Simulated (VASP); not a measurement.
# CoSi2: single point with PBEsol

Crystal: CoSi2.

```xyz
3
Lattice="0.0000 2.7260 2.7260 2.6563 0.0697 2.6563 2.6563 2.6563 0.0697" Properties=species:S:1:pos:R:3 pbc="T T T"
Co    0.0000    0.0000    0.0000
Si    1.3281    1.3630    1.3630
Si    3.9844    4.0890    4.0890
```

This cell differs from its parent crystal: strain +0.0525 x Voigt [0, 0, 0, 1, 0, 0].

```json
{
 "Program": "VASP 6.6.1",
 "Task": "single point",
 "Functional": "PBEsol",
 "Potentials or basis": "VASP PAW PBE potentials, release 64 (Co, Si)",
 "Cutoff": "520 eV",
 "k mesh": "16 × 16 × 16",
 "Occupations": "gaussian, width 0.15 eV",
 "Spin": "no spin polarisation",
 "Dipole correction": "no",
 "Further INCAR settings": "ALGO = Normal; EDIFF = 1e-06; NBANDS = 16"
}
```

```yaml
Pressure: 0.6 GPa
Largest_force: 0.506 eV/Å
Band_gap_on_the_k_mesh: zero (an odd number of electrons rules out a gap without spin polarisation)
```

Forces in eV/Å, atoms in the order of the input:
```
Co   0.000  0.000  0.000
Si  -0.506  0.000  0.000
Si   0.506  0.000  0.000
```

Stress tensor (GPa, compression positive):
```
 0.79  0.00  0.00
 0.00  0.48 -8.28
 0.00 -8.28  0.48
```

Levels at points of the mesh, in eV from the Fermi level:
| k point | band 7 | band 8 | band 9 | band 10 | band 11 | band 12 |
| --- | --- | --- | --- | --- | --- | --- |
| (0.00, 0.00, 0.00) | 0.91 | 3.07 | 3.29 | 3.50 | 3.59 | 3.81 |
| (0.50, 0.00, 0.00) | -1.69 | -0.40 | -0.16 | 3.00 | 3.59 | 3.67 |
| (0.00, 0.50, 0.00) | -1.67 | -0.72 | -0.56 | 2.53 | 3.32 | 3.38 |
| (0.50, 0.50, 0.00) | -2.04 | -1.99 | -1.39 | 1.69 | 2.90 | 8.55 |
| (0.00, 0.50, 0.50) | -2.00 | -1.91 | -1.38 | 1.61 | 3.01 | 8.66 |

Wall time 2.5 min on 1 thread of Intel(R) Xeon(R) 6975P-C (Granite Rapids), with other jobs on the host, peak memory 0.46 GiB.

Caveat: the cell differs from its parent crystal (strain +0.0525 x Voigt [0, 0, 0, 1, 0, 0]); the PAW data sets were made with another functional, which shifts forces and pressure a little; an odd number of electrons without spin polarisation forces a metal; a magnetic or distorted state may lie lower. Spin polarisation is off, so any magnetic state and its effect on volume and gap are missing.
